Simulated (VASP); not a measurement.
# C (P6_3/mmc) in VASP: notebook

Runs on C. Level: RPBE. Tasks: single point.

Everything below comes from runs of VASP 6.6.1. Logs are shortened: lines on timing, memory, paths and dates and some standing lists are left out, and cuts for length are marked.

## 1. The cell of the first run

The structure is hexagonal, space group P6_3/mmc (No. 194). The conventional cell has a = 1.709 Å, b = 1.709 Å, c = 9.018 Å, α = 90.00°, β = 90.00°, γ = 120.00°. C (site symmetry -6m2) has 6 C at 1.71 Å within 2.3 Å.

## 2. Single point, RPBE (11.41 Å³/atom)

INCAR

```
SYSTEM = C
PREC     = Accurate       ! precision mode
ENCUT    = 600            ! plane-wave cutoff, eV
EDIFF    = 1E-6           ! SCF threshold, eV
ISMEAR   = -1             ! smearing method
SIGMA    = 0.1            ! smearing width, eV
LREAL    = .False.        ! projectors in reciprocal space
LASPH    = .True.         ! aspherical terms in the spheres
NELM     = 120            ! most SCF steps
ALGO     = Normal         ! electronic algorithm
ISIF     = 2              ! what is computed and relaxed
LWAVE    = .False.        ! write WAVECAR
LCHARG   = .False.        ! write CHGCAR
GGA      = RP             ! functional
NBANDS   = 11             ! bands
GGA_COMPAT= .False.
```

KPOINTS

```
Automatic mesh
0
Gamma
  23 23 4
  0 0 0
```

POSCAR

```
C
1.0
    1.7094495233      0.0000000000      0.0000000000
   -0.8547247616      1.4804267137      0.0000000000
    0.0000000000      0.0000000000      9.0175786143
C
2
Direct
    0.3333333333      0.6666666667      0.2500000000
    0.6666666667      0.3333333333      0.7500000000
```

Potentials or basis: VASP PAW PBE potentials, release 64 (C).

Started as:

```console
$ cat potpaw_PBE.64/C/POTCAR > POTCAR
$ mpirun -np 1 vasp_std > vasp.out
```

OUTCAR:

```text
SYSTEM = C
   PREC = Accurate
   ENCUT = 600
   EDIFF = 1E-6
   ISMEAR = -1
   LREAL = .False.
   LASPH = .True.
   NELM = 120
   ISIF = 2
   GGA = RP

 ion  position               nearest neighbor table
   1  0.333  0.667  0.250-
   2  0.667  0.333  0.750-

  LATTYP: Found a hexagonal cell.
 ALAT       =     1.7094495233
 C/A-ratio  =     5.2751359378

  Lattice vectors:

 A1 = (   1.7094495233,   0.0000000000,   0.0000000000)
 A2 = (  -0.8547247616,   1.4804267137,   0.0000000000)
 A3 = (   0.0000000000,   0.0000000000,   9.0175786143)

Analysis of symmetry for initial positions (statically):
=====================================================================
 Subroutine PRICEL returns:
 Original cell was already a primitive cell.

 Routine SETGRP: Setting up the symmetry group for a
 hexagonal supercell.

 Subroutine GETGRP returns: Found 24 space group operations
 (whereof 12 operations were pure point group operations)
 out of a pool of 24 trial point group operations.

The static configuration has the point symmetry D_3d.
 The point group associated with its full space group is D_6h.

Analysis of symmetry for dynamics (positions and initial velocities):
=====================================================================
 Subroutine PRICEL returns:
 Original cell was already a primitive cell.

 Routine SETGRP: Setting up the symmetry group for a
 hexagonal supercell.

 Subroutine GETGRP returns: Found 24 space group operations
 (whereof 12 operations were pure point group operations)
 out of a pool of 24 trial point group operations.

The dynamic configuration has the point symmetry D_3d.
 The point group associated with its full space group is D_6h.

 Subroutine INISYM returns: Found 24 space group operations
 (whereof 12 operations are pure point group operations),
 and found     1 'primitive' translations

----------------------------------------------------------------------------------------

                                     Primitive cell

  volume of cell :      22.8209

  direct lattice vectors                    reciprocal lattice vectors
     1.709449523  0.000000000  0.000000000     0.584983637  0.337740460  0.000000000
    -0.854724762  1.480426714  0.000000000     0.000000000  0.675480921  0.000000000
     0.000000000  0.000000000  9.017578614     0.000000000  0.000000000  0.110894514

  length of vectors
     1.709449523  1.709449523  9.017578614     0.675480921  0.675480921  0.110894514

[... 86 lines left out ...]
   ISIF   =      2    stress and relaxation
   ISYM   =      2    0-nonsym 1-usesym 2-fastsym
   POTIM  = 0.5000    time-step for ionic-motion
   TEBEG  =    0.0;   TEEND  =   0.0 temperature during run
   PSTRESS=    0.0 pullay stress
   NELECT =       8.0000    total number of electrons
   NUPDOWN=      -1.0000    fix difference up-down
   EMIN   =  10.00;   EMAX   =-10.00  energy-range for DOS
   EFERMI =   0.00;   METHOD = LEGACY
   ISMEAR =    -1;   SIGMA  =   0.10  broadening in eV -4-tet -1-fermi 0-gaus
   EFERMI_NEDOS =   21; number of points for ismear=-14 and -15
   IALGO  =     38    algorithm
   IMIX   =      4    mixing-type and parameters
     AMIX     =   0.40;   BMIX     =  1.00
     AMIX_MAG =   1.60;   BMIX_MAG =  1.00
  volume/ion in A,a.u.               =      11.41        77.00
  Fermi-wavevector in a.u.,A,eV,Ry     =   1.154322  2.181353 18.129221  1.332460
  Thomas-Fermi vector in A             =   2.290960
   LORBIT       =      0    0 simple, 1 ext, 2 COOP (PROOUT), +10 PAW based schemes
   GGA     = RP    functional components
   LHFCALC =     F    Hartree Fock is set to
   AEXX    =    0.0000 exact exchange contribution
   IVDW    =     0    specifies the selected vdW correction
   LEPSILON=     F    determine dielectric tensor
   LRPA    =     F    only Hartree local field effects (RPA)
 non-spin polarized calculation
  energy-cutoff  :      600.00
  volume of cell :       22.82
 maximum number of plane-waves:       786
 NGX is ok and might be reduce to    14

 number of electron       8.0000000 magnetization

 Free energy of the ion-electron system (eV)
  ---------------------------------------------------
  ext. energy  EPLUGINS =         0.00000000
  ---------------------------------------------------
  free energy    TOTEN  =        -9.82155443 eV

  energy without entropy =       -9.80303308  energy(sigma->0) =       -9.81229376

 E-fermi :   3.5390     XC(G=0):  -8.6276

 val. band max:        3.4832971586   @ k =   0.3913   0.0000   0.5000
 cond. band min:       3.5412697388   @ k =   0.3913   0.0000   0.2500
 fundamental gap:      0.0579725802
 Fermi energy:         3.5389583510

 k-point     1 :       0.0000    0.0000    0.0000
  band No.  band energies     occupation
      1     -18.0105      2.00000
      2     -17.9955      2.00000
      3      -5.2743      2.00000
      4      -4.9914      2.00000
      5       6.2294      0.00000
      6       9.3305      0.00000
      7      12.0733      0.00000
      8      18.7585      0.00000
      9      20.1303      0.00000
     10      20.1303      0.00000
     11      20.1303      0.00000
[... 309 lines left out ...]
 k-point    24 :       0.0870    0.0870    0.0000
  band No.  band energies     occupation
      1     -16.8441      2.00000
      2     -16.8302      2.00000
      3      -3.8718      2.00000
      4      -3.6007      2.00000
      5       7.6523      0.00000
      6      10.7846      0.00000
      7      12.9549      0.00000
      8      16.6729      0.00000
      9      17.4794      0.00000
     10      17.7049      0.00000
     11      17.7050      0.00000

 [... further k-points ...]

------------------------ aborting loop because EDIFF is reached ----------------------------------------

  FORCE on cell =-STRESS in cart. coord.  units (eV):
  Direction    XX          YY          ZZ          XY          YZ          ZX
  --------------------------------------------------------------------------------------
  -------------------------------------------------------------------------------------
  Total        0.7613355      0.7613355      0.0037823      0.0000000      0.0000000      0.0000000
  in kB       53.4507183     53.4507183      0.2655408      0.0000000      0.0000000      0.0000000
  external PRESSURE =      35.7223258 kB  Pullay stress =       0.0000000 kB

 VOLUME and BASIS-vectors are now :
 -----------------------------------------------------------------------------
  energy-cutoff  :      600.00
  volume of cell :       22.82
      direct lattice vectors                 reciprocal lattice vectors
     1.709449523  0.000000000  0.000000000     0.584983637  0.337740460  0.000000000
    -0.854724762  1.480426714  0.000000000     0.000000000  0.675480921  0.000000000
     0.000000000  0.000000000  9.017578614     0.000000000  0.000000000  0.110894514

 POSITION                                       TOTAL-FORCE (eV/Angst)
 -----------------------------------------------------------------------------------
     -0.00000      0.98695      2.25439        -0.000000     -0.000000      0.000000
      0.85472      0.49348      6.76318         0.000000      0.000000      0.000000
 -----------------------------------------------------------------------------------
    total drift:                                0.000000     -0.000000      0.000000

  FREE ENERGIE OF THE ION-ELECTRON SYSTEM (eV)
  ---------------------------------------------------
  free  energy   TOTEN  =        -9.8215544320 eV

  energy  without entropy=       -9.8030330830  energy(sigma->0) =       -9.81229376
```

OSZICAR:

```text
N       E                     dE             d eps       ncg     rms          rms(c)
DAV:   1     0.214180202822E+02    0.21418E+02   -0.46578E+03  3800   0.713E+02
DAV:   2    -0.895602349296E+01   -0.30374E+02   -0.28572E+02  5348   0.133E+02
DAV:   3    -0.997705409739E+01   -0.10210E+01   -0.98796E+00  4758   0.202E+01
DAV:   4    -0.998342710047E+01   -0.63730E-02   -0.63684E-02  4291   0.184E+00
DAV:   5    -0.998346367620E+01   -0.36576E-04   -0.36575E-04  4448   0.135E-01    0.307E+00
DAV:   6    -0.986615582663E+01    0.11731E+00   -0.84891E-02  3925   0.153E+00    0.183E+00
DAV:   7    -0.982061676367E+01    0.45539E-01   -0.11612E-01  4012   0.188E+00    0.303E-01
DAV:   8    -0.982165384539E+01   -0.10371E-02   -0.29235E-03  3863   0.452E-01    0.430E-02
DAV:   9    -0.982158513961E+01    0.68706E-04   -0.22390E-04  3937   0.150E-01    0.202E-02
DAV:  10    -0.982155541589E+01    0.29724E-04   -0.85918E-05  4022   0.683E-02    0.433E-03
DAV:  11    -0.982155443198E+01    0.98391E-06   -0.16124E-06  3945   0.107E-02
   1 F= -.98215544E+01 E0= -.98122938E+01  d E =-.185213E-01
```

stdout:

```text
POSCAR found type information on POSCAR C
 POSCAR found :  1 types and       2 ions
 scaLAPACK will be used
 -----------------------------------------------------------------------------
|                                                                             |
|                                                                             |
|     You enforced a specific xc type in the INCAR file but a different       |
|     I HOPE YOU KNOW WHAT YOU ARE DOING!                                     |
|                                                                             |
 -----------------------------------------------------------------------------

 LDA part: xc-table for (Slater+PW92), standard interpolation
 POSCAR, INCAR and KPOINTS ok, starting setup
 FFT: planning ... GRIDC
 FFT: planning ... GRID_SOFT
 FFT: planning ... GRID
 WAVECAR not read
 entering main loop
```

Run time: 18 s. Hardware: 1 thread of Intel Xeon 8481C, shared host; peak memory 0.16 GiB.

What came out:

```
Free energy            : -9.8216 eV
Pressure               : 3.6 GPa
Band gap on the k mesh : zero (bands 4 and 5 overlap by 0.87 eV)
```

Stress tensor (GPa, compression positive):
```
5.35 0.00 0.00
0.00 5.35 0.00
0.00 0.00 0.03
```

Levels at points of the mesh, in eV from the Fermi level:
| k point | band 2 | band 3 | band 4 | band 5 | band 6 | band 7 |
| --- | --- | --- | --- | --- | --- | --- |
| (0.00, 0.00, 0.00) | -21.53 | -8.81 | -8.53 | 2.69 | 5.79 | 8.53 |
| (0.00, 0.00, 0.50) | -21.54 | -8.68 | -8.68 | 3.79 | 3.79 | 11.78 |

Caveat: the stress differs along the axes, from 0 to 5 GPa; the PAW data sets were made with another functional, which shifts forces and pressure a little; this functional lacks dispersion, which binds layers or chains, so the pressure and a relaxed spacing across them are unreliable.

(Part 1 of 2 ends here.)

The gap in the log of VASP goes by the Fermi energy; the results here count the filled bands.